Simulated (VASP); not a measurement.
# PaS2 (R-3m) in VASP: single point with PBE

Aim: the single point of PaS2 with PBE.

Everything below comes from runs of VASP 6.6.1. Logs are shortened: lines on timing, memory, paths and dates and some standing lists are left out, and cuts for length are marked.

## Step 1: The cell of the first run

It takes space group R-3m (No. 166, trigonal). Conventional cell: a = 4.205 Å, b = 4.205 Å, c = 19.071 Å, α = 90.00°, β = 90.00°, γ = 120.00°. Within 3.8 Å of Pa (site symmetry -3m) lie 6 S at 2.88 Å. S (site symmetry 3m) has 3 Pa at 2.88 Å and 12 S at 3.94 to 4.21 Å within 4.3 Å.

## Step 2: Single point, PBE, collinear spin

INCAR

```
SYSTEM = PaS2
  ALGO = Fast
  EDIFF = 1E-6
  ENCUT = 520
  GGA = PE
  ISIF = 2
  ISMEAR = 0
  ISPIN = 2
  LASPH = .True.
  LCHARG = .True.
  LELF = .True.
  LMAXMIX = 6
  LORBIT = 11
  LREAL = .False.
  LVHAR = .True.
  LWAVE = .False.
  MAGMOM = 1 0 0
  NBANDS = 24
  NELM = 150
  PREC = Accurate
  SIGMA = 0.05
```

KPOINTS

```
k-points
0
Gamma
  6 6 6
  0 0 0
```

POSCAR

```
PaS2
1.0
    2.1026681530      1.2139760241      6.3571577403
   -2.1026681530      1.2139760241      6.3571577403
    0.0000000000     -2.4279520482      6.3571577403
Pa S
1 2
Direct
    0.0000000000      0.0000000000      0.0000000000
    0.2520000000      0.2520000000      0.2520000000
    0.7480000000      0.7480000000      0.7480000000
```

Potentials or basis: VASP PAW PBE potentials, release 64 (Pa, S).

Started as:

```console
$ cat potpaw_PBE.64/Pa/POTCAR potpaw_PBE.64/S/POTCAR > POTCAR
$ mpirun -np 1 vasp_std > vasp.out
```

OUTCAR:

```text
SYSTEM = PaS2
   EDIFF = 1E-6
   ENCUT = 520
   GGA = PE
   ISIF = 2
   ISMEAR = 0
   ISPIN = 2
   LASPH = .True.
   LORBIT = 11
   LREAL = .False.
   NELM = 150
   PREC = Accurate

 ion  position               nearest neighbor table
   1  0.000  0.000  0.000-   3 2.88   2 2.88   3 2.88   3 2.88   2 2.88   2 2.88
   2  0.252  0.252  0.252-   1 2.88   1 2.88   1 2.88
   3  0.748  0.748  0.748-   1 2.88   1 2.88   1 2.88

  LATTYP: Found a trigonal (rhomboedric) cell.
 ALAT       =     6.8050279708
 COS(alpha) =     0.8090535273

  Lattice vectors:

 A1 = (   2.1026681530,   1.2139760241,   6.3571577403)
 A2 = (  -2.1026681530,   1.2139760241,   6.3571577403)
 A3 = (   0.0000000000,  -2.4279520482,   6.3571577403)

Analysis of symmetry for initial positions (statically):
=====================================================================
 Subroutine PRICEL returns:
 Original cell was already a primitive cell.

 Routine SETGRP: Setting up the symmetry group for a
 trigonal (rhombohedral) supercell.

 Subroutine GETGRP returns: Found 12 space group operations
 (whereof 12 operations were pure point group operations)
 out of a pool of 12 trial point group operations.

The static configuration has the point symmetry D_3d.

Analysis of symmetry for dynamics (positions and initial velocities):
=====================================================================
 Subroutine PRICEL returns:
 Original cell was already a primitive cell.

 Routine SETGRP: Setting up the symmetry group for a
 trigonal (rhombohedral) supercell.

 Subroutine GETGRP returns: Found 12 space group operations
 (whereof 12 operations were pure point group operations)
 out of a pool of 12 trial point group operations.

The dynamic configuration has the point symmetry D_3d.

Analysis of structural, dynamic, and magnetic symmetry:
=====================================================================
 Subroutine PRICEL returns:
 Original cell was already a primitive cell.

 Routine SETGRP: Setting up the symmetry group for a
 trigonal (rhombohedral) supercell.

 Subroutine GETGRP returns: Found 12 space group operations
 (whereof 12 operations were pure point group operations)
 out of a pool of 12 trial point group operations.

The overall configuration has the point symmetry D_3d.

 Subroutine INISYM returns: Found 12 space group operations
 (whereof 12 operations are pure point group operations),
 and found     1 'primitive' translations

----------------------------------------------------------------------------------------

                                     Primitive cell

  volume of cell :      97.3633

  direct lattice vectors                    reciprocal lattice vectors
     2.102668153  1.213976024  6.357157740     0.237793110  0.137289916  0.052434334
    -2.102668153  1.213976024  6.357157740    -0.237793110  0.137289916  0.052434334
     0.000000000 -2.427952048  6.357157740     0.000000000 -0.274579832  0.052434334

  length of vectors
     6.805027971  6.805027971  6.805027971     0.279541489  0.279541489  0.279541489

  position of ions in fractional coordinates (direct lattice)
     0.000000000  0.000000000  0.000000000
     0.252000000  0.252000000  0.252000000
     0.748000000  0.748000000  0.748000000

  ion indices of the primitive-cell ions
   primitive index   ion index
                 1           1
                 2           2
                 3           3

----------------------------------------------------------------------------------------

 KPOINTS: k-points

Automatic generation of k-mesh.
 Grid dimensions read from file:
 generate k-points for:    6    6    6

 Generating k-lattice:

  Cartesian coordinates                     Fractional coordinates (reciprocal lattice)
     0.039632185  0.022881653  0.008739056     0.166666667  0.000000000  0.000000000
    -0.039632185  0.022881653  0.008739056     0.000000000  0.166666667  0.000000000
     0.000000000 -0.045763305  0.008739056     0.000000000  0.000000000  0.166666667

  Length of vectors
     0.046590248  0.046590248  0.046590248

  Shift w.r.t. Gamma in fractional coordinates (k-lattice)
     0.000000000  0.000000000  0.000000000

 Subroutine IBZKPT returns following result:
 ===========================================

 Found     32 irreducible k-points:

 Following reciprocal coordinates:
            Coordinates               Weight
  0.000000  0.000000  0.000000      1.000000
  0.166667  0.000000 -0.000000      6.000000
  0.333333 -0.000000 -0.000000      6.000000
  0.500000 -0.000000 -0.000000      3.000000
  0.166667  0.166667 -0.000000      6.000000
  0.333333  0.166667 -0.000000     12.000000
[... 16 lines left out ...]
  0.500000  0.500000  0.166667      6.000000
 -0.333333  0.500000  0.166667     12.000000
 [... further k-points ...]
   k-points           NKPTS =     32   k-points in BZ     NKDIM =     32   number of bands    NBANDS=     24
   number of dos      NEDOS =    301   number of ions     NIONS =      3
   total plane-waves  NPLWV = 157464
   dimension x,y,z NGX =    54 NGY =   54 NGZ =   54
   dimension x,y,z NGXF=   108 NGYF=  108 NGZF=  108
   ions per type =               1   2
   NGX,Y,Z   is equivalent  to a cutoff of  13.19, 13.19, 13.19 a.u.
   NGXF,Y,Z  is equivalent  to a cutoff of  26.38, 26.38, 26.38 a.u.
 SYSTEM =  PaS2
   PREC   = accura    normal or accurate (medium, high low for compatibility)
   ISTART =      0    job   : 0-new  1-cont  2-samecut
   ICHARG =      2    charge: 1-file 2-atom 10-const
   ISPIN  =      2    spin polarized calculation?
   LNONCOLLINEAR =      F non collinear calculations
   LSORBIT =      F    spin-orbit coupling
   LASPH  =      T    aspherical Exc in radial PAW
   ENCUT  =  520.0 eV  38.22 Ry    6.18 a.u.  12.65 12.65 12.65*2*pi/ulx,y,z
   NELM   =    150;   NELMIN=  2; NELMDL= -5     # of ELM steps
   EDIFF  = 0.1E-05   stopping-criterion for ELM
   LREAL  =      F    real-space projection
   EDIFFG = 0.1E-04   stopping-criterion for IOM
   NSW    =      0    number of steps for IOM
   IBRION =     -1    ionic relax: 0-MD 1-quasi-New 2-CG
   NFREE  =      0    steps in history (QN), initial steepest desc. (CG)
   ISIF   =      2    stress and relaxation
   ISYM   =      2    0-nonsym 1-usesym 2-fastsym
   POTIM  = 0.5000    time-step for ionic-motion
   TEBEG  =    0.0;   TEEND  =   0.0 temperature during run
   PSTRESS=    0.0 pullay stress
   NELECT =      25.0000    total number of electrons
   NUPDOWN=      -1.0000    fix difference up-down
   EMIN   =  10.00;   EMAX   =-10.00  energy-range for DOS
   EFERMI =   0.00;   METHOD = LEGACY
   ISMEAR =     0;   SIGMA  =   0.05  broadening in eV -4-tet -1-fermi 0-gaus
   EFERMI_NEDOS =   21; number of points for ismear=-14 and -15
   IALGO  =     68    algorithm
   IMIX   =      4    mixing-type and parameters
     AMIX     =   0.40;   BMIX     =  1.00
     AMIX_MAG =   1.60;   BMIX_MAG =  1.00
  volume/ion in A,a.u.               =      32.45       219.01
  Fermi-wavevector in a.u.,A,eV,Ry     =   1.040534  1.966325 14.731191  1.082712
  Thomas-Fermi vector in A             =   2.175115
   LORBIT       =     11    0 simple, 1 ext, 2 COOP (PROOUT), +10 PAW based schemes
   GGA     = PE    functional components
   LHFCALC =     F    Hartree Fock is set to
   AEXX    =    0.0000 exact exchange contribution
   IVDW    =     0    specifies the selected vdW correction
   LEPSILON=     F    determine dielectric tensor
   LRPA    =     F    only Hartree local field effects (RPA)
 spin polarized calculation
 RMM-DIIS sequential band-by-band and
 Gauss-broadening in eV      SIGMA  =   0.05
  energy-cutoff  :      520.00
  volume of cell :       97.36
 maximum number of plane-waves:      2646
 NGX is ok and might be reduce to    54
   NGX = 25   NGY = 25   NGZ = 25

 number of electron      25.0000000 magnetization       1.0000001

 Free energy of the ion-electron system (eV)
  ---------------------------------------------------
  ext. energy  EPLUGINS =         0.00000000
  ---------------------------------------------------
  free energy    TOTEN  =       -21.85348022 eV

  energy without entropy =      -21.84965661  energy(sigma->0) =      -21.85156841

 E-fermi :   4.2721     XC(G=0):  -8.4602

 val. band max:        4.2524847321   @ k =  -0.3333   0.3333   0.0000
 cond. band min:       4.3405510695   @ k =  -0.3333   0.5000   0.1667
 fundamental gap:      0.0880663374
 Fermi energy:         4.2721220216

 spin component 1

 k-point     1 :       0.0000    0.0000    0.0000
  band No.  band energies     occupation
      1     -38.6418      1.00000
      2     -15.2090      1.00000
      3     -14.8356      1.00000
      4     -14.8356      1.00000
      5      -8.5924      1.00000
      6      -7.5148      1.00000
[... 16 lines left out ...]
     23       7.1941      0.00000
     24       8.8329      0.00000
[... 598 lines left out ...]
      2     -15.3083      1.00000
      3     -15.0559      1.00000
      4     -15.0120      1.00000
      5      -8.0444      1.00000
      6      -7.6443      1.00000
[... 16 lines left out ...]
     23       9.2772      0.00000
     24       9.5416      0.00000

 [... further k-points ...]

 spin component 2

 k-point     1 :       0.0000    0.0000    0.0000
  band No.  band energies     occupation
      1     -38.0807      1.00000
      2     -14.8068      1.00000
      3     -14.4257      1.00000
      4     -14.4257      1.00000
      5      -8.6099      1.00000
      6      -7.5287      1.00000
[... 16 lines left out ...]
     23       7.3892      0.00000
     24       8.9385      0.00000
[... 598 lines left out ...]
      2     -14.9257      1.00000
      3     -14.6424      1.00000
      4     -14.6054      1.00000
      5      -8.0739      1.00000
      6      -7.6562      1.00000
[... 16 lines left out ...]
     23       9.4451      0.00000
     24       9.6704      0.00000

 [... further k-points ...]

------------------------ aborting loop because EDIFF is reached ----------------------------------------

  FORCE on cell =-STRESS in cart. coord.  units (eV):
  Direction    XX          YY          ZZ          XY          YZ          ZX
  --------------------------------------------------------------------------------------
  -------------------------------------------------------------------------------------
  Total       -5.1694843     -5.1694843     -4.5967166      0.0000000      0.0000000      0.0000000
  in kB      -85.0673145    -85.0673145    -75.6420383      0.0000000      0.0000000      0.0000000
  external PRESSURE =     -81.9255558 kB  Pullay stress =       0.0000000 kB

 VOLUME and BASIS-vectors are now :
 -----------------------------------------------------------------------------
  energy-cutoff  :      520.00
  volume of cell :       97.36
      direct lattice vectors                 reciprocal lattice vectors
     2.102668153  1.213976024  6.357157740     0.237793110  0.137289916  0.052434334
    -2.102668153  1.213976024  6.357157740    -0.237793110  0.137289916  0.052434334
     0.000000000 -2.427952048  6.357157740     0.000000000 -0.274579832  0.052434334

 POSITION                                       TOTAL-FORCE (eV/Angst)
 -----------------------------------------------------------------------------------
      0.00000      0.00000      0.00000         0.000000      0.000000     -0.000000
      0.00000      0.00000      4.80601         0.000000      0.000000      1.548071
      0.00000      0.00000     14.26546         0.000000     -0.000000     -1.548071
 -----------------------------------------------------------------------------------
    total drift:                               -0.000000     -0.000000     -0.000000

  FREE ENERGIE OF THE ION-ELECTRON SYSTEM (eV)
  ---------------------------------------------------
  free  energy   TOTEN  =       -21.8534802190 eV

  energy  without entropy=      -21.8496566104  energy(sigma->0) =      -21.85156841

 total charge

# of ion       s       p       d       f       tot
--------------------------------------------------
    1        2.125   5.881   0.833   1.452  10.290
    2        1.342   2.361   0.000   0.000   3.703
    3        1.342   2.361   0.000   0.000   3.703
--------------------------------------------------
tot          4.809  10.602   0.833   1.452  17.696

 magnetization (x)

# of ion       s       p       d       f       tot
--------------------------------------------------
    1        0.013   0.014   0.052   0.901   0.980
    2       -0.002  -0.035   0.000   0.000  -0.036
    3       -0.002  -0.035   0.000   0.000  -0.036
--------------------------------------------------
tot          0.010  -0.056   0.052   0.901   0.908
```

Wall time 23 min (1 thread of AMD EPYC 7R43 (Zen 3), shared host); peak memory 0.53 GiB.

Results:

```yaml
Free_energy: -21.8535 eV
Pressure: -8.2 GPa
Largest_force: 1.548 eV/Å
Band_gap_on_the_k_mesh: zero (filled and empty bands touch)
Net_moment: 1.00 μB per cell
Site_moments: Pa +0.98; S -0.04 μB
Valence_electrons_inside_the_program's_atomic_spheres: Pa 10.29; S 3.70
```

Forces in eV/Å, atoms in the order of the input:
```
Pa   0.000  0.000  0.000
S    0.000  0.000  1.548
S    0.000  0.000 -1.548
```

Stress tensor (GPa, compression positive):
```
-8.51  0.00  0.00
 0.00 -8.51  0.00
 0.00  0.00 -7.56
```

Levels at points of the mesh, in eV from the Fermi level:
Spin up:
```tsv
k point	band 11	band 12	band 13	band 14	band 15	band 16
(0.00, 0.00, 0.00)	-2.36	-2.15	-0.20	0.45	0.45	0.73
(0.50, 0.00, 0.00)	-2.32	-2.26	-0.02	0.10	0.17	0.34
(0.50, 0.50, 0.00)	-2.48	-2.33	-0.07	0.10	0.19	0.33
(0.50, 0.50, 0.50)	-2.43	-2.43	-0.25	0.45	0.45	0.73
```
Spin down:
```
           k point  band 8  band 9  band 10  band 11  band 12  band 13  band 14  band 15  band 16  band 17
(0.00, 0.00, 0.00)   -3.56   -3.56    -2.24    -2.24    -2.07     0.79     0.79     0.81     1.07     1.72
(0.50, 0.00, 0.00)   -3.34   -3.26    -2.90    -2.25    -2.22     0.53     0.65     0.74     0.85     1.06
(0.50, 0.50, 0.00)   -3.20   -2.91    -2.62    -2.43    -2.29     0.52     0.63     0.70     0.73     0.85
(0.50, 0.50, 0.50)   -3.51   -3.51    -2.99    -2.32    -2.32     0.76     0.78     0.78     1.07     1.62
```

Caveat: the cell stands under tension; spin-orbit coupling is left out, which moves the levels of the heavy elements; forces of over 1 eV/Å act on the atoms, so gaps and moduli don't describe the material at rest.

The gap in the log of VASP goes by the Fermi energy; the results here count the filled bands.